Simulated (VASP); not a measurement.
Write the native input for VASP 6.6.1 that does the following.

```
Task                   : relaxation of cell and atoms
Functional             : LDA
Potentials or basis    : VASP PAW LDA potentials, release 64 (Ru_pv, Br)
Cutoff                 : 500 eV
k mesh                 : 12 × 12 × 1
Occupations            : fermi-dirac, width 0.02 eV
Spin                   : no spin polarisation
Dipole correction      : yes
Further INCAR settings : ALGO = Normal; EDIFF = 1e-07; NELMDL = -8; IBRION = 2; EDIFFG = -0.005; NSW = 80; ISIF = 3
```

The structure of RuBr2 lies in POSCAR:

```
RuBr2
1.0
    3.7782274125      0.0000000000      0.0000000000
   -1.8891137062      3.2720409205      0.0000000000
    0.0000000000      0.0000000000     30.2001116944
Ru Br
1 2
Direct
    0.0000000000      0.0000000000      0.2980121428
    0.3333333333      0.6666666667      0.3414446077
    0.6666666667      0.3333333333      0.2545796780
```

The input as run:

INCAR

```
SYSTEM = RuBr2
  PREC = Accurate
  ENCUT = 500
  EDIFF = 1E-7
  ISMEAR = -1
  SIGMA = 0.02
  LREAL = .False.
  LASPH = .True.
  NELM = 120
  ALGO = Normal
  ISIF = 3
  LWAVE = .False.
  LCHARG = .False.
  LDIPOL = .True.
  IDIPOL = 3
  DIPOL = 0.5 0.5 0.298
  IBRION = 2
  NSW = 80
  EDIFFG = -0.005
  GGA_COMPAT = .False.
  NELMIN = 4
  NELMDL = -8
  LATTICE_CONSTRAINTS = .TRUE. .TRUE. .FALSE.
```

KPOINTS

```
regular mesh
0
Gamma
  12 12 1
  0 0 0
```

Potentials or basis: VASP PAW LDA potentials, release 64 (Ru_pv, Br).

Run with:

```console
$ cat potpaw_LDA.64/Ru_pv/POTCAR potpaw_LDA.64/Br/POTCAR > POTCAR
$ mpirun -np 1 vasp_std > vasp.out
```

Results of the run:

```
Relaxed cell                          : a = 3.690 Å, b = 3.690 Å, c = 30.200 Å, α = 90.00°, β = 90.00°, γ = 120.00°
Space group after relaxing (to 0.1 Å) : P-3m1 (No. 164)
Energy gained by relaxing             : 32.3 meV/atom
Ionic steps                           : 8
Band gap on the k mesh                : 1.05 eV (least direct gap 1.06 eV)
```

Caveat: the relaxation moved the vacuum too, so the length across it says nothing of the material.

It took 9.6 min on 1 thread of Intel(R) Xeon(R) Platinum 8488C (Sapphire Rapids), with other jobs on the host, peak memory 0.42 GiB.
